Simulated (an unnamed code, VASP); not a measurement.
## PbSe: VASP beside the unnamed code

Contents of INCAR:

```
SYSTEM = PbSe
PREC = Accurate
ENCUT = 520
EDIFF = 1E-6
ISMEAR = 0
SIGMA = 0.03
LREAL = .False.
LASPH = .True.
NELM = 60
ALGO = Normal
ISIF = 2
LWAVE = .False.
LCHARG = .False.
GGA = PE
IVDW = 12
NBANDS = 17
```

File KPOINTS:

```
regular mesh
0
Gamma
  10 10 10
  0 0 0
```

The input POSCAR:

```
PbSe
1.0
   -0.3373796071      3.3201220427      3.0670873374
    3.3201220427     -0.3373796071      3.0670873374
    2.9827424356      2.9827424356      0.0000000000
Pb Se
1 1
Direct
    0.0000000000      0.0000000000      0.0000000000
    0.5000000000      0.5000000000      0.5000000000
```

Input for the unnamed code:

```yaml
crystal:
  lattice:
    - [-0.3373796071, 3.3201220427, 3.0670873374]
    - [3.3201220427, -0.3373796071, 3.0670873374]
    - [2.9827424356, 2.9827424356, 0.0]
  atoms:
    - { symbol: Pb, position: [0.0, 0.0, 0.0] }
    - { symbol: Se, position: [0.5, 0.5, 0.5] }
basis:
  ecutwfc: 420
kpoints:
  mp_grid: { grid: [10, 10, 10] }
hamiltonian:
  xc: pbe
  dispersion: d3bj
scf:
  occupations: { method: gaussian, width: 0.03 }
output:
  forces: true
  stress: true
  eigenvalues: true
```

Change from the starting cell: engineering shear strain xy -0.2200, equal normal strain along x and y +0.0825.

Alike in both runs: task single point; functional PBE; dispersion D3(BJ); k mesh 10 × 10 × 10; occupations gaussian, width 0.03 eV; no spin polarisation.

```csv
,VASP,unnamed code
version,VASP 6.6.1,unnamed code
potentials or method,"VASP PAW PBE potentials, release 64 (Pb_d, Se)","scalar-relativistic, plane waves, PAW"
plane-wave cutoff (eV),520,420
valence electrons in the cell,20,30
```

|  | VASP | unnamed code | unnamed code less VASP |
| --- | --- | --- | --- |
| gap on the k mesh at the Fermi level (eV) | none | none | - |
| pressure (GPa) | -4.9 | -4.9 | +0.02 |
| traceless stress, the component that is largest in VASP (GPa) | 3.14 | 3.14 | -0.002 |

A gap of «none» marks a metal or a gap that the smearing closes. VASP's potentials hold 20 valence electrons a cell and the unnamed code's 30, so a difference there can come from the potentials and not from the codes.

Neither program's run includes spin-orbit coupling.

Run times:

|  | VASP | unnamed code |
| --- | --- | --- |
| wall time | not given | 5.9 s |
| run on | 1 core | 1 thread |
| processor | Intel Xeon 6975P-C (Granite Rapids) | Intel Xeon Platinum 8559C (Emerald Rapids) |
| launch command | `mpirun -np 1 vasp_std > vasp.out` | `dft run input.yaml --threads 1 --pin off --max-ram 2048MiB --backend cpu --events-out ev --progress --plain --runs-dir out` |

Each run was timed once on a host shared with other jobs, which can slow it. A time includes anything else that the run computed. The unnamed code was a development build. These times show the scale of the cost.
